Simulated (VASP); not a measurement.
A run of VASP 6.6.1:

The input POSCAR:

```
CdSe
1.0
    0.0000000000      3.0677809644      3.0677809644
    3.1545991657      0.0000000000      3.0677809644
    3.1545991657      3.0677809644      0.0000000000
Cd Se
1 1
Direct
    0.0000000000      0.0000000000      0.0000000000
    0.2500000000      0.2500000000      0.2500000000
```

The input INCAR.step1:

```
SYSTEM = CdSe
  PREC = Accurate
  ENCUT = 520
  EDIFF = 1E-5
  ISMEAR = 0
  SIGMA = 0.01
  LREAL = .FALSE.
  LASPH = .TRUE.
  NELM = 80
  ALGO = Normal
  ISIF = 2
  LWAVE = .TRUE.
  LCHARG = .FALSE.
  GGA = PE
  NBANDS = 16
  KPAR = 2
```

Contents of INCAR.step2:

```
SYSTEM = CdSe
  PREC = Accurate
  ENCUT = 520
  EDIFF = 1E-7
  ISMEAR = 0
  SIGMA = 0.01
  LREAL = .FALSE.
  LASPH = .TRUE.
  NELM = 80
  ALGO = Normal
  ISIF = 2
  LWAVE = .FALSE.
  LCHARG = .FALSE.
  GGA = PE
  LHFCALC = .TRUE.
  HFSCREEN = 0.2079
  PRECFOCK = Normal
  ISTART = 1
  NBANDS = 16
  KPAR = 2
```

Contents of KPOINTS:

```
regular mesh
0
G
  6 6 6
  0 0 0
```

Potentials or basis: VASP PAW PBE potentials, release 64 (Cd, Se).

Launch:

```sh
$ cat potpaw_PBE.64/Cd/POTCAR potpaw_PBE.64/Se/POTCAR > POTCAR
$ cp INCAR.step1 INCAR
$ mpirun -np 2 vasp_std > vasp.out
$ cp INCAR.step2 INCAR
$ mpirun -np 2 vasp_std > vasp.out
```

Hardware: 2 MPI ranks on Intel(R) Xeon(R) 6975P-C (Granite Rapids) (shared host).

Question: How long does it take, and how much memory?

Answer: Run time: 44 min on 2 MPI ranks on Intel(R) Xeon(R) 6975P-C (Granite Rapids), on a shared host, peak memory 0.33 GiB a rank. Counts: k points 30.
